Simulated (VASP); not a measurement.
# SnTeS in VASP: single point with r2SCAN

Aim: the single point of SnTeS with r2SCAN.

Everything below comes from runs of VASP 6.6.1. Logs are shortened: lines on timing, memory, paths and dates and some standing lists are left out, and cuts for length are marked.

## Step 1: The cell of the first run

The cell holds a slab with vacuum, 3 atoms: a = 3.897 Å, b = 4.044 Å, c = 30.149 Å, α = 90.00°, β = 90.00°, γ = 118.80°.

## Step 2: Single point, r2SCAN (uniaxial y strain +5.0%)

Input file POSCAR:

```
SnTeS
1.0
    3.8970207805      0.0000000000      0.0000000000
   -1.9485103903      3.5436649448      0.0000000000
    0.0000000000      0.0000000000     30.1487448496
Sn S Te
1 1 1
Direct
   -0.0063927422     -0.0127854844      0.3032672273
    0.3363083645      0.6726167289      0.3487951641
    0.6700843777      0.3401687555      0.2434972790
```

Input file INCAR.step1:

```
SYSTEM = SnTeS
PREC = Accurate ; ENCUT = 440
ISMEAR = -1 ; SIGMA = 0.02
LREAL = .FALSE. ; LASPH = .TRUE.
NELM = 120 ; LDIPOL = .TRUE.
IDIPOL = 3 ; DIPOL = 0.5 0.5 0.299
NBANDS = 20 ; GGA = PE
ALGO = Normal ; EDIFF = 1E-5
LWAVE = .TRUE. ; LCHARG = .FALSE.
GGA_COMPAT = .FALSE. ; NELMDL = -8
```

Input file INCAR.step2:

```
SYSTEM = SnTeS
PREC = Accurate ; ENCUT = 440
EDIFF = 1E-6 ; ISMEAR = -1
SIGMA = 0.02 ; LREAL = .FALSE.
LASPH = .TRUE. ; NELM = 120
ALGO = Normal ; ISIF = 2
LWAVE = .FALSE. ; LCHARG = .FALSE.
LDIPOL = .TRUE. ; IDIPOL = 3
DIPOL = 0.5 0.5 0.299 ; METAGGA = R2SCAN
LMIXTAU = .TRUE. ; NBANDS = 20
ISTART = 1 ; GGA_COMPAT = .FALSE.
```

Input file KPOINTS:

```
Automatic mesh
0
G
  12 12 1
  0 0 0
```

Potentials or basis: VASP PAW PBE potentials, release 64 (Sn_d, S, Te).

Run with:

```bash
$ cat potpaw_PBE.64/Sn_d/POTCAR potpaw_PBE.64/S/POTCAR potpaw_PBE.64/Te/POTCAR > POTCAR
$ cp INCAR.step1 INCAR
$ mpirun -np 1 vasp_std > vasp.out
$ cp INCAR.step2 INCAR
$ mpirun -np 1 vasp_std > vasp.out
```

OUTCAR:

```text
SYSTEM = SnTeS
   PREC = Accurate
   ENCUT = 440
   EDIFF = 1E-6
   ISMEAR = -1
   LREAL = .FALSE.
   LASPH = .TRUE.
   NELM = 120
   ISIF = 2
   METAGGA = R2SCAN
   ISTART = 1

 ion  position               nearest neighbor table
   1  0.994  0.987  0.303-   2 2.63   2 2.63   2 2.79   3 2.92   3 2.93   3 2.93
   2  0.336  0.673  0.349-   1 2.63   1 2.63   1 2.79
   3  0.670  0.340  0.243-   1 2.92   1 2.93   1 2.93

  LATTYP: Found a base centered orthorhombic cell.
 ALAT       =     3.8970207805
 B/A-ratio  =     1.8186533480
 C/A-ratio  =     7.7363572195

  Lattice vectors:

 A1 = (   1.9485103903,  -3.5436649448,   0.0000000000)
 A2 = (   1.9485103902,   3.5436649448,   0.0000000000)
 A3 = (   0.0000000000,   0.0000000000,  30.1487448496)

Analysis of symmetry for initial positions (statically):
=====================================================================
 Subroutine PRICEL returns:
 Original cell was already a primitive cell.

 Routine SETGRP: Setting up the symmetry group for a
 base centered orthorhombic supercell.

 Subroutine GETGRP returns: Found  2 space group operations
 (whereof  2 operations were pure point group operations)
 out of a pool of  8 trial point group operations.

The static configuration has the point symmetry C_1h.

Analysis of symmetry for dynamics (positions and initial velocities):
=====================================================================
 Subroutine PRICEL returns:
 Original cell was already a primitive cell.

 Routine SETGRP: Setting up the symmetry group for a
 base centered orthorhombic supercell.

 Subroutine GETGRP returns: Found  2 space group operations
 (whereof  2 operations were pure point group operations)
 out of a pool of  8 trial point group operations.

The dynamic configuration has the point symmetry C_1h.

 Subroutine INISYM returns: Found  2 space group operations
 (whereof  2 operations are pure point group operations),
 and found     1 'primitive' translations

----------------------------------------------------------------------------------------

                                     Primitive cell

  volume of cell :     416.3462

  direct lattice vectors                    reciprocal lattice vectors
     3.897020781  0.000000000  0.000000000     0.256606279  0.141096861  0.000000000
    -1.948510390  3.543664945  0.000000000     0.000000000  0.282193722  0.000000000
     0.000000000  0.000000000 30.148744850     0.000000000  0.000000000  0.033168877

  length of vectors
     3.897020781  4.044039315 30.148744850     0.292839728  0.282193722  0.033168877

  position of ions in fractional coordinates (direct lattice)
     0.993607258  0.987214516  0.303267227
     0.336308364  0.672616729  0.348795164
     0.670084378  0.340168756  0.243497279

  ion indices of the primitive-cell ions
   primitive index   ion index
                 1           1
                 2           2
                 3           3

----------------------------------------------------------------------------------------

 KPOINTS: Automatic mesh

Automatic generation of k-mesh.
 Grid dimensions read from file:
 generate k-points for:   12   12    1

 Generating k-lattice:

  Cartesian coordinates                     Fractional coordinates (reciprocal lattice)
     0.021383857  0.011758072  0.000000000     0.083333333  0.000000000  0.000000000
     0.000000000  0.023516143  0.000000000     0.000000000  0.083333333  0.000000000
     0.000000000  0.000000000  0.033168877     0.000000000  0.000000000  1.000000000

  Length of vectors
     0.024403311  0.023516143  0.033168877

  Shift w.r.t. Gamma in fractional coordinates (k-lattice)
     0.000000000  0.000000000  0.000000000

 Subroutine IBZKPT returns following result:
 ===========================================

 Found     43 irreducible k-points:

 Following reciprocal coordinates:
            Coordinates               Weight
  0.000000  0.000000  0.000000      1.000000
  0.083333 -0.000000  0.000000      4.000000
  0.166667  0.000000  0.000000      4.000000
  0.250000  0.000000  0.000000      4.000000
  0.333333  0.000000  0.000000      4.000000
  0.416667  0.000000  0.000000      4.000000
[... 16 lines left out ...]
  0.333333  0.166667  0.000000      4.000000
  0.416667  0.166667  0.000000      4.000000
 [... further k-points ...]
   k-points           NKPTS =     43   k-points in BZ     NKDIM =     43   number of bands    NBANDS=     20
   number of dos      NEDOS =    301   number of ions     NIONS =      3
   total plane-waves  NPLWV = 164640
   dimension x,y,z NGX =    28 NGY =   28 NGZ =  210
   dimension x,y,z NGXF=    56 NGYF=   56 NGZF=  420
   ions per type =               1   1   1
   NGX,Y,Z   is equivalent  to a cutoff of  11.94, 11.51, 11.58 a.u.
   NGXF,Y,Z  is equivalent  to a cutoff of  23.89, 23.02, 23.16 a.u.
 SYSTEM =  SnTeS
   PREC   = accura    normal or accurate (medium, high low for compatibility)
   ISTART =      1    job   : 0-new  1-cont  2-samecut
   ICHARG =      0    charge: 1-file 2-atom 10-const
   ISPIN  =      1    spin polarized calculation?
   LNONCOLLINEAR =      F non collinear calculations
   LSORBIT =      F    spin-orbit coupling
   LASPH  =      T    aspherical Exc in radial PAW
   ENCUT  =  440.0 eV  32.34 Ry    5.69 a.u.   6.67  6.92 51.56*2*pi/ulx,y,z
   NELM   =    120;   NELMIN=  2; NELMDL=  0     # of ELM steps
   EDIFF  = 0.1E-05   stopping-criterion for ELM
   LREAL  =      F    real-space projection
   EDIFFG = 0.1E-04   stopping-criterion for IOM
   NSW    =      0    number of steps for IOM
   IBRION =     -1    ionic relax: 0-MD 1-quasi-New 2-CG
   NFREE  =      0    steps in history (QN), initial steepest desc. (CG)
   ISIF   =      2    stress and relaxation
   ISYM   =      2    0-nonsym 1-usesym 2-fastsym
   POTIM  = 0.5000    time-step for ionic-motion
   TEBEG  =    0.0;   TEEND  =   0.0 temperature during run
   PSTRESS=    0.0 pullay stress
   NELECT =      26.0000    total number of electrons
   NUPDOWN=      -1.0000    fix difference up-down
   EMIN   =  10.00;   EMAX   =-10.00  energy-range for DOS
   EFERMI =   0.00;   METHOD = LEGACY
   ISMEAR =    -1;   SIGMA  =   0.02  broadening in eV -4-tet -1-fermi 0-gaus
   EFERMI_NEDOS =   21; number of points for ismear=-14 and -15
   IALGO  =     38    algorithm
   IMIX   =      4    mixing-type and parameters
     AMIX     =   0.40;   BMIX     =  1.00
     AMIX_MAG =   1.60;   BMIX_MAG =  1.00
  volume/ion in A,a.u.               =     138.78       936.55
  Fermi-wavevector in a.u.,A,eV,Ry     =   0.649503  1.227382  5.739672  0.421854
  Thomas-Fermi vector in A             =   1.718480
   LORBIT       =      0    0 simple, 1 ext, 2 COOP (PROOUT), +10 PAW based schemes
   METAGGA = R2SCAN    functional components
   LHFCALC =     F    Hartree Fock is set to
   AEXX    =    0.0000 exact exchange contribution
   IVDW    =     0    specifies the selected vdW correction
   LEPSILON=     F    determine dielectric tensor
   LRPA    =     F    only Hartree local field effects (RPA)
 non-spin polarized calculation
  energy-cutoff  :      440.00
  volume of cell :      416.35
 maximum number of plane-waves:      8782
   NGX = 13   NGY = 13   NGZ =103

 number of electron      26.0000000 magnetization

 dipolmoment           0.000000      0.000000      0.051910 electrons x Angstroem

 Free energy of the ion-electron system (eV)
  ---------------------------------------------------
  ext. energy  EPLUGINS =         0.00000000
  ---------------------------------------------------
  free energy    TOTEN  =       -58.69045876 eV

  energy without entropy =      -58.68969511  energy(sigma->0) =      -58.69007693

 E-fermi :  -3.3137     XC(G=0):  -2.2443

 val. band max:       -3.3937372027   @ k =   0.0000   0.1667   0.0000
 cond. band min:      -3.2906385395   @ k =   0.4167   0.0000   0.0000
 fundamental gap:      0.1030986632
 Fermi energy:        -3.3136640886

 k-point     1 :       0.0000    0.0000    0.0000
  band No.  band energies     occupation
      1     -25.9018      2.00000
      2     -25.8831      2.00000
      3     -25.8588      2.00000
      4     -25.8502      2.00000
      5     -25.8391      2.00000
      6     -17.3619      2.00000
[... 12 lines left out ...]
     19       2.2047      0.00000
     20       2.4957      0.00000

 k-point     2 :       0.0833   -0.0000    0.0000
  band No.  band energies     occupation
      1     -25.9011      2.00000
      2     -25.8851      2.00000
      3     -25.8578      2.00000
      4     -25.8507      2.00000
      5     -25.8382      2.00000
      6     -17.3020      2.00000
[... 12 lines left out ...]
     19       2.2979      0.00000
     20       2.5983      0.00000

 k-point     3 :       0.1667    0.0000    0.0000
  band No.  band energies     occupation
      1     -25.9014      2.00000
      2     -25.8887      2.00000
      3     -25.8562      2.00000
      4     -25.8507      2.00000
      5     -25.8351      2.00000
      6     -17.1287      2.00000
[... 12 lines left out ...]
     19       2.5463      0.00000
     20       2.8649      0.00000

 k-point     4 :       0.2500    0.0000    0.0000
  band No.  band energies     occupation
      1     -25.9081      2.00000
      2     -25.8888      2.00000
      3     -25.8576      2.00000
      4     -25.8470      2.00000
      5     -25.8297      2.00000
      6     -16.8645      2.00000
[... 429 lines left out ...]
 k-point    23 :       0.3333    0.1667    0.0000
  band No.  band energies     occupation
      1     -25.9194      2.00000
      2     -25.8923      2.00000
      3     -25.8566      2.00000
      4     -25.8368      2.00000
      5     -25.8248      2.00000
      6     -16.2490      2.00000
[... 12 lines left out ...]
     19       4.1397      0.00000
     20       4.5360      0.00000

 k-point    24 :       0.4167    0.1667    0.0000
  band No.  band energies     occupation
      1     -25.9211      2.00000
      2     -25.8929      2.00000
      3     -25.8578      2.00000
      4     -25.8385      2.00000
      5     -25.8191      2.00000
      6     -16.1325      2.00000
[... 12 lines left out ...]
     19       4.7845      0.00000
     20       4.9503      0.00000

 [... further k-points ...]

------------------------ aborting loop because EDIFF is reached ----------------------------------------

 vacuum level on the upper side and lower side of the slab       (xc-potential included)         0.334        -0.333

  FORCE on cell =-STRESS in cart. coord.  units (eV):
  Direction    XX          YY          ZZ          XY          YZ          ZX
  --------------------------------------------------------------------------------------
  -------------------------------------------------------------------------------------
  Total       -1.0461163     -1.9522720     -0.2071459      0.0000000      0.1147776     -0.0000000
  in kB       -4.0256493     -7.5127044     -0.7971358      0.0000000      0.4416853     -0.0000000
  external PRESSURE =      -4.1118298 kB  Pullay stress =       0.0000000 kB

 VOLUME and BASIS-vectors are now :
 -----------------------------------------------------------------------------
  energy-cutoff  :      440.00
  volume of cell :      416.35
      direct lattice vectors                 reciprocal lattice vectors
     3.897020781  0.000000000  0.000000000     0.256606279  0.141096861  0.000000000
    -1.948510390  3.543664945  0.000000000     0.000000000  0.282193722  0.000000000
     0.000000000  0.000000000 30.148744850     0.000000000  0.000000000  0.033168877

 POSITION                                       TOTAL-FORCE (eV/Angst)
 -----------------------------------------------------------------------------------
      1.94851      3.49836      9.14313        -0.000000      0.051331     -0.152978
      0.00000      2.38353     10.51574        -0.000000      0.006574      0.027526
      1.94851      1.20544      7.34114         0.000000     -0.057906      0.125452
 -----------------------------------------------------------------------------------
    total drift:                               -0.000002     -0.003160     -0.000938

  FREE ENERGIE OF THE ION-ELECTRON SYSTEM (eV)
  ---------------------------------------------------
  free  energy   TOTEN  =       -58.6904587630 eV

  energy  without entropy=      -58.6896951056  energy(sigma->0) =      -58.69007693

 vacuum level on the upper side and lower side of the slab         2.552         1.872
```

It took 41 min on 1 thread of Oxide Virtual Turin-like, shared host; peak memory 0.61 GiB.

Results:

```
Free energy            : -58.6905 eV
Largest force          : 0.161 eV/Å
Band gap on the k mesh : zero (bands 13 and 14 overlap by 0.26 eV)
```

Forces on the atoms (eV/Å):
```
Sn   0.000  0.051 -0.153
S    0.000  0.007  0.028
Te   0.000 -0.058  0.125
```

Caveat: the cell differs from its parent crystal (uniaxial y strain +5.0%); the PAW data sets were made with another functional, which shifts forces and pressure a little; spin-orbit coupling is left out, which moves the levels of the heavy elements.

The gap in the log of VASP goes by the Fermi energy; the results here count the filled bands.